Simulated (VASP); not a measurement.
Crystal: BN.

```
CELL_PARAMETERS angstrom
2.49824 0.00000 0.00000
-1.24912 2.16354 0.00000
0.00000 0.00000 6.63570
ATOMIC_POSITIONS crystal
B 0.33333 0.66667 0.25000
B 0.66667 0.33333 0.75000
N 0.33333 0.66667 0.75000
N 0.66667 0.33333 0.25000
```

Base run:

| Quantity | Value |
| --- | --- |
| Program | VASP 6.6.1 |
| Functional | PBE |
| Dispersion | D3(BJ) |
| Potentials or basis | VASP PAW PBE potentials, release 64 (B, N) |
| Cutoff | 600 eV |
| k mesh | 9 × 9 × 4 |
| Occupations | gaussian, width 0.02 eV |
| Spin | no spin polarisation |

Its results: band gap on the k mesh 4.41 eV (least direct gap 4.66 eV); pressure 2.3 GPa.

Problem. The run is repeated on the same cell with these changes: k mesh from 9 × 9 × 4 to 18 × 18 × 6. What comes out?

Solution. Band gap on the k mesh 4.25 eV (least direct gap 4.66 eV); pressure 2.3 GPa.

A k mesh can miss the band edges.

Timing: of two timed runs behind this (PBE+D3(BJ) single point; inputs of 4 atoms), the shorter took 23 s of wall time and the longer 64 s, on one MPI rank of AMD EPYC (Zen 3) or Intel Xeon 8481C. The hosts were shared with other jobs, which can slow a run.
